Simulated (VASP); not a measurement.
Crystal: InGaSe.

```
CELL_PARAMETERS angstrom
3.85040 0.00000 0.00000
0.00000 3.85040 0.00000
0.00000 0.00000 5.84575
ATOMIC_POSITIONS crystal
In 0.50000 0.50000 0.50000
Ga 0.50000 0.50000 0.00000
Se 0.00000 0.00000 0.50000
```

The cell was generated, and may not be a known phase.

| Property | Result |
| --- | --- |
| Program | VASP 6.6.1 |
| Task | relaxation of cell and atoms |
| Functional | PBE |
| Potentials or basis | VASP PAW PBE potentials, release 64 (In_d, Ga_d, Se) |
| Cutoff | 500 eV |
| k mesh | 4 × 4 × 3 |
| Occupations | gaussian, width 0.15 eV |
| Spin | no spin polarisation |

At the start: pressure 2.9 GPa; volume 28.89 Å³/atom.

Q: How do energy, volume and symmetry change on relaxing?

A: Over 6 steps the energy falls by 74.1 meV/atom and the volume is 31.15 Å³/atom (+7.8 %); space group P4/mmm (No. 123, to 0.1 Å) before and after.

The path:
```csv
step,energy change (eV),largest force (eV/Å),pressure (GPa),volume (Å³)
1,0.0000,0.0000,2.89,86.67
2,-0.1846,0.0000,-0.02,93.24
3,-0.2047,0.0000,-0.85,95.92
4,-0.2049,0.0000,-0.94,96.17
5,-0.2215,0.0000,-0.43,93.99
6,-0.2223,0.0000,-0.28,93.44
```

Final structure:
```cif
data_structure
_symmetry_space_group_name_H-M 'P 1'
_symmetry_Int_Tables_number 1
_cell_length_a 4.1147
_cell_length_b 4.1147
_cell_length_c 5.5190
_cell_angle_alpha 90.000
_cell_angle_beta 90.000
_cell_angle_gamma 90.000
_cell_volume 93.44
loop_
_atom_site_label
_atom_site_type_symbol
_atom_site_fract_x
_atom_site_fract_y
_atom_site_fract_z
_atom_site_occupancy
In1 In 0.50000 0.50000 0.50000 1
Ga1 Ga 0.50000 0.50000 0.00000 1
Se1 Se 0.00000 0.00000 0.50000 1
```

Caveat: the k points lie up to 0.38 Å⁻¹ apart in the final cell, too coarse for converged energies and pressures of a metal.

Cost: the PBE cell relaxation behind this (3 atoms in its input) took 1.9 min on one MPI rank of Intel Xeon (Emerald Rapids). Launch command: `mpirun -np 1 vasp_std > vasp.out`. The host was shared with other jobs.
